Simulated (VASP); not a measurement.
# NaW16 (a cell with a defect) in VASP: relaxation of the atoms with PBEsol

Aim: the relaxation of the atoms of NaW16 (a cell with a defect) with PBEsol.

All numbers are computed with VASP 6.6.1; they aren't measurements. Logs are shortened: lines on timing, memory, paths and dates and some standing lists are left out, and cuts for length are marked.

**1. The cell of the first run**

The cell holds a defect, 17 atoms: a = 6.320 Å, b = 6.320 Å, c = 6.320 Å, α = 90.00°, β = 90.00°, γ = 90.00°.

**2. Relaxation of the atoms, PBEsol**

Contents of INCAR:

```
SYSTEM = NaW16
PREC     = Accurate       ! precision mode
ENCUT    = 520            ! plane-wave cutoff, eV
EDIFF    = 1E-7           ! SCF threshold, eV
ISMEAR   = 0              ! smearing method
SIGMA    = 0.15           ! smearing width, eV
LREAL    = Auto         
LASPH    = .True.         ! aspherical terms in the spheres
NELM     = 80             ! most SCF steps
ALGO     = Normal         ! electronic algorithm
ISIF     = 2              ! what is computed and relaxed
LWAVE    = .False.        ! write WAVECAR
LCHARG   = .False.        ! write CHGCAR
GGA      = PS             ! functional
IBRION   = 2              ! ionic algorithm
NSW      = 80             ! ionic steps
EDIFFG   = -0.03          ! ionic threshold
KPAR     = 4
```

Contents of KPOINTS:

```
Automatic mesh
0
Gamma
  3 3 3
  0 0 0
```

Contents of POSCAR:

```
NaW16
1.0
    6.3200000000      0.0000000000      0.0000000000
    0.0000000000      6.3200000000      0.0000000000
    0.0000000000      0.0000000000      6.3200000000
W Na
16 1
Direct
    0.0000000000      0.0000000000      0.0000000000
    0.5000000000      0.0000000000      0.0000000000
    0.0000000000      0.5000000000      0.0000000000
    0.0000000000      0.0000000000      0.5000000000
    0.2500000000      0.2500000000      0.2500000000
    0.5000000000      0.5000000000      0.0000000000
    0.5000000000      0.0000000000      0.5000000000
    0.7500000000      0.2500000000      0.2500000000
    0.0000000000      0.5000000000      0.5000000000
    0.2500000000      0.7500000000      0.2500000000
    0.2500000000      0.2500000000      0.7500000000
    0.5000000000      0.5000000000      0.5000000000
    0.7500000000      0.7500000000      0.2500000000
    0.7500000000      0.2500000000      0.7500000000
    0.2500000000      0.7500000000      0.7500000000
    0.7500000000      0.7500000000      0.7500000000
    0.6211904600      0.2584280500      0.4987025300
```

Potentials or basis: VASP PAW PBE potentials, release 64 (W_sv, Na_pv).

Run with:

```
$ cat potpaw_PBE.64/W_sv/POTCAR potpaw_PBE.64/Na_pv/POTCAR > POTCAR
$ mpirun -np 4 vasp_std > vasp.out
```

OUTCAR:

```text
SYSTEM = NaW16
   PREC = Accurate
   ENCUT = 520
   EDIFF = 1E-7
   ISMEAR = 0
   LREAL = Auto
   LASPH = .True.
   NELM = 80
   ISIF = 2
   GGA = PS
   IBRION = 2
   NSW = 80
   EDIFFG = -0.03

 ion  position               nearest neighbor table
   1  0.000  0.000  0.000-   5 2.74   8 2.74  10 2.74  11 2.74  13 2.74  14 2.74  15 2.74  16 2.74
                             4 3.16   2 3.16   3 3.16   4 3.16   3 3.16   2 3.16
   2  0.500  0.000  0.000-   5 2.74   8 2.74  10 2.74  11 2.74  13 2.74  14 2.74  15 2.74  16 2.74
                             6 3.16   7 3.16   1 3.16   7 3.16   6 3.16   1 3.16
   3  0.000  0.500  0.000-   5 2.74   8 2.74  10 2.74  11 2.74  13 2.74  14 2.74  15 2.74  16 2.74
                             6 3.16   1 3.16   9 3.16   9 3.16   1 3.16   6 3.16
   4  0.000  0.000  0.500-   5 2.74   8 2.74  10 2.74  11 2.74  13 2.74  14 2.74  15 2.74  16 2.74
                            17 2.90   1 3.16   9 3.16   7 3.16   1 3.16   9 3.16   7 3.16
   5  0.250  0.250  0.250-   1 2.74   2 2.74   3 2.74   4 2.74   6 2.74   7 2.74   9 2.74  12 2.74
                            17 2.82  11 3.16   8 3.16  10 3.16  11 3.16  10 3.16   8 3.16
   6  0.500  0.500  0.000-   5 2.74   8 2.74  10 2.74  11 2.74  13 2.74  14 2.74  15 2.74  16 2.74
                             3 3.16  12 3.16   2 3.16  12 3.16   2 3.16   3 3.16
   7  0.500  0.000  0.500-  17 1.80   8 2.74  10 2.74  11 2.74  13 2.74  14 2.74  15 2.74  16 2.74
                             5 2.74  12 3.16   2 3.16   4 3.16   2 3.16  12 3.16   4 3.16
   8  0.750  0.250  0.250-  17 1.77   2 2.74   3 2.74   4 2.74   6 2.74   7 2.74   9 2.74  12 2.74
                             1 2.74  13 3.16  14 3.16   5 3.16  14 3.16  13 3.16   5 3.16
   9  0.000  0.500  0.500-   5 2.74   8 2.74  10 2.74  11 2.74  13 2.74  14 2.74  15 2.74  16 2.74
                            17 2.84  12 3.16   3 3.16   4 3.16   3 3.16   4 3.16  12 3.16
  10  0.250  0.750  0.250-   1 2.74   2 2.74   3 2.74   4 2.74   6 2.74   7 2.74   9 2.74  12 2.74
                             5 3.16  13 3.16  15 3.16  15 3.16   5 3.16  13 3.16
  11  0.250  0.250  0.750-   1 2.74   2 2.74   3 2.74   4 2.74   6 2.74   7 2.74   9 2.74  12 2.74
                            17 2.83  14 3.16  15 3.16   5 3.16   5 3.16  15 3.16  14 3.16
  12  0.500  0.500  0.500-  17 1.71   8 2.74  10 2.74  11 2.74  13 2.74  14 2.74  15 2.74  16 2.74
                             5 2.74   6 3.16   9 3.16   7 3.16   6 3.16   7 3.16   9 3.16
  13  0.750  0.750  0.250-   1 2.74   2 2.74   3 2.74   4 2.74   6 2.74   7 2.74   9 2.74  12 2.74
                            10 3.16   8 3.16  16 3.16  16 3.16   8 3.16  10 3.16
  14  0.750  0.250  0.750-  17 1.79   2 2.74   3 2.74   4 2.74   6 2.74   7 2.74   9 2.74  12 2.74
                             1 2.74   8 3.16  16 3.16  11 3.16   8 3.16  16 3.16  11 3.16
  15  0.250  0.750  0.750-   1 2.74   2 2.74   3 2.74   4 2.74   6 2.74   7 2.74   9 2.74  12 2.74
                            11 3.16  10 3.16  16 3.16  10 3.16  11 3.16  16 3.16
  16  0.750  0.750  0.750-   1 2.74   2 2.74   3 2.74   4 2.74   6 2.74   7 2.74   9 2.74  12 2.74
                            13 3.16  14 3.16  15 3.16  13 3.16  14 3.16  15 3.16
  17  0.621  0.258  0.499-  12 1.71   8 1.77  14 1.79   7 1.80   5 2.82  11 2.83   9 2.84   4 2.90

  LATTYP: Found a simple cubic cell.
 ALAT       =     6.3200000000

  Lattice vectors:

[... 187 lines left out ...]

--------------------------------------- Ionic step        1  -------------------------------------------

 number of electron     231.0000011 magnetization

 Free energy of the ion-electron system (eV)
  ---------------------------------------------------
  ext. energy  EPLUGINS =         0.00000000
  ---------------------------------------------------
  free energy    TOTEN  =      -195.35938712 eV

  energy without entropy =     -195.24604448  energy(sigma->0) =     -195.30271580

------------------------ aborting loop because EDIFF is reached ----------------------------------------

  FORCE on cell =-STRESS in cart. coord.  units (eV):
  Direction    XX          YY          ZZ          XY          YZ          ZX
  --------------------------------------------------------------------------------------
  -------------------------------------------------------------------------------------
  Total       27.4253707     57.3658592     53.4729430     -3.9940357      0.0777201     -0.5977344
  in kB      174.0651599    364.0934368    339.3856183    -25.3496102      0.4932791     -3.7937402
  external PRESSURE =     292.5147383 kB  Pullay stress =       0.0000000 kB
[... 134 lines left out ...]
  FREE ENERGIE OF THE ION-ELECTRON SYSTEM (eV)
  ---------------------------------------------------
  free  energy   TOTEN  =      -200.8173679347 eV

  energy  without entropy=     -200.6867697029  energy(sigma->0) =     -200.75206882

[... ionic steps 4 to 19 ...]

--------------------------------------- Ionic step       20  -------------------------------------------

 number of electron     230.9999996 magnetization

------------------------ aborting loop because EDIFF is reached ----------------------------------------
[... 97 lines left out ...]
--------------------------------------- Ionic step       22  -------------------------------------------

 number of electron     230.9999996 magnetization

 Free energy of the ion-electron system (eV)
  ---------------------------------------------------
  ext. energy  EPLUGINS =         0.00000000
  ---------------------------------------------------
  free energy    TOTEN  =      -208.93057567 eV

  energy without entropy =     -208.82571467  energy(sigma->0) =     -208.87814517

 E-fermi :  11.5351     XC(G=0): -13.8914

 val. band max:       11.5090703222   @ k =   0.0000   0.3333   0.0000
 cond. band min:      11.6288709641   @ k =   0.0000   0.0000   0.0000
 fundamental gap:      0.1198006419
 Fermi energy:        11.5350815923

 k-point     1 :       0.0000    0.0000    0.0000
  band No.  band energies     occupation
      1     -62.3601      2.00000
      2     -62.2505      2.00000
      3     -62.2437      2.00000
      4     -62.2428      2.00000
      5     -62.2403      2.00000
      6     -62.2240      2.00000
[... 1809 lines left out ...]
    126      13.5529      0.00000
    127      13.6101      0.00000
 [bands above 127 left out]

------------------------ aborting loop because EDIFF is reached ----------------------------------------

  FORCE on cell =-STRESS in cart. coord.  units (eV):
  Direction    XX          YY          ZZ          XY          YZ          ZX
  --------------------------------------------------------------------------------------
  -------------------------------------------------------------------------------------
  Total       36.1819693     38.7817763     38.6403044     -0.6908726      0.0069956     -0.1213245
  in kB      229.6421206    246.1427475    245.2448446     -4.3848760      0.0444003     -0.7700306
  external PRESSURE =     240.3432376 kB  Pullay stress =       0.0000000 kB
[... 32 lines left out ...]
  FREE ENERGIE OF THE ION-ELECTRON SYSTEM (eV)
  ---------------------------------------------------
  free  energy   TOTEN  =      -208.9305756726 eV

  energy  without entropy=     -208.8257146657  energy(sigma->0) =     -208.87814517

 reached required accuracy - stopping structural energy minimisation
```

CONTCAR:

```text
NaW16
   1.00000000000000
     6.3200000000000003    0.0000000000000000    0.0000000000000000
     0.0000000000000000    6.3200000000000003    0.0000000000000000
     0.0000000000000000    0.0000000000000000    6.3200000000000003
  W               Na
    16     1
Direct
     0.0136432445258961    0.9883536475283800    0.9998666463664330
     0.4980480183767736    0.9971286384989048    0.0000655630861804
     0.0132150586160079    0.5115893411410917    0.9998727483326860
     0.9955815725080612    0.0022636393466184    0.4999657744261400
     0.2537183889217832    0.2502326979636396    0.2515037361968746
     0.4982393211875122    0.5030255441211630    0.0000692864346832
[... 9 lines left out ...]
     0.7520033310345496    0.7496675251187614    0.7532611134523992
     0.6231029444275218    0.2545699864495241    0.4991970877681227

  0.00000000E+00  0.00000000E+00  0.00000000E+00
  0.00000000E+00  0.00000000E+00  0.00000000E+00
  0.00000000E+00  0.00000000E+00  0.00000000E+00
  0.00000000E+00  0.00000000E+00  0.00000000E+00
  0.00000000E+00  0.00000000E+00  0.00000000E+00
  0.00000000E+00  0.00000000E+00  0.00000000E+00
[... 9 lines left out ...]
  0.00000000E+00  0.00000000E+00  0.00000000E+00
  0.00000000E+00  0.00000000E+00  0.00000000E+00
```

Run time: 54 min. Hardware: 4 MPI ranks of Intel Xeon Platinum 8488C (Sapphire Rapids), shared host; peak memory 0.55 GiB.

What came out:

* Free energy: -208.9306 eV
* Pressure after relaxing: 24.0 GPa
* Largest force after relaxing: 0.019 eV/Å
* Band gap on the k mesh: zero (an odd number of electrons rules out a gap without spin polarisation)

Forces on the atoms (eV/Å):
```
W   -0.008  0.004  0.001
W    0.002 -0.001  0.000
W    0.002  0.005  0.001
W    0.007 -0.001  0.000
W   -0.008  0.001  0.002
W   -0.003 -0.001  0.000
W    0.005  0.015  0.000
W    0.000 -0.005 -0.014
W    0.010  0.001  0.000
W    0.004 -0.005  0.003
W   -0.007  0.001 -0.002
W   -0.013 -0.001  0.001
W   -0.006 -0.002  0.003
W   -0.003 -0.005  0.011
W    0.005 -0.006 -0.005
W   -0.007 -0.001 -0.003
Na   0.019  0.001  0.000
```

Stress tensor (GPa, compression positive):
```
22.96 -0.44 -0.08
-0.44 24.61  0.00
-0.08  0.00 24.52
```

Final structure:
```xyz
17
Lattice="6.3200 0.0000 0.0000 0.0000 6.3200 0.0000 0.0000 0.0000 6.3200" Properties=species:S:1:pos:R:3 pbc="T T T"
W     0.0862    6.2464    6.3192
W     3.1477    6.3019    0.0004
W     0.0835    3.2332    6.3192
W     6.2921    0.0143    3.1598
W     1.6035    1.5815    1.5895
W     3.1489    3.1791    0.0004
W     2.9430    5.9827    3.1613
W     4.9704    1.5727    1.2392
W     6.2957    3.1518    3.1598
W     1.4903    4.7451    1.5027
W     1.6042    1.5815    4.7295
W     2.9211    3.5204    3.1615
W     4.7524    4.7379    1.5594
W     4.9665    1.5729    5.0770
W     1.4898    4.7451    4.8175
W     4.7527    4.7379    4.7606
Na    3.9380    1.6089    3.1549
```

Levels at points of the mesh, in eV from the Fermi level:
| k point | band 113 | band 114 | band 115 | band 116 | band 117 | band 118 | band 119 | band 120 |
| --- | --- | --- | --- | --- | --- | --- | --- | --- |
| (0.00, 0.00, 0.00) | -0.10 | 0.09 | 0.11 | 0.39 | 0.68 | 0.68 | 0.72 | 0.73 |

Caveat: the PAW data sets were made with another functional, which shifts forces and pressure a little; spin-orbit coupling is left out, which moves the levels of the heavy elements.

The gap in the log of VASP goes by the Fermi energy; the results here count the filled bands.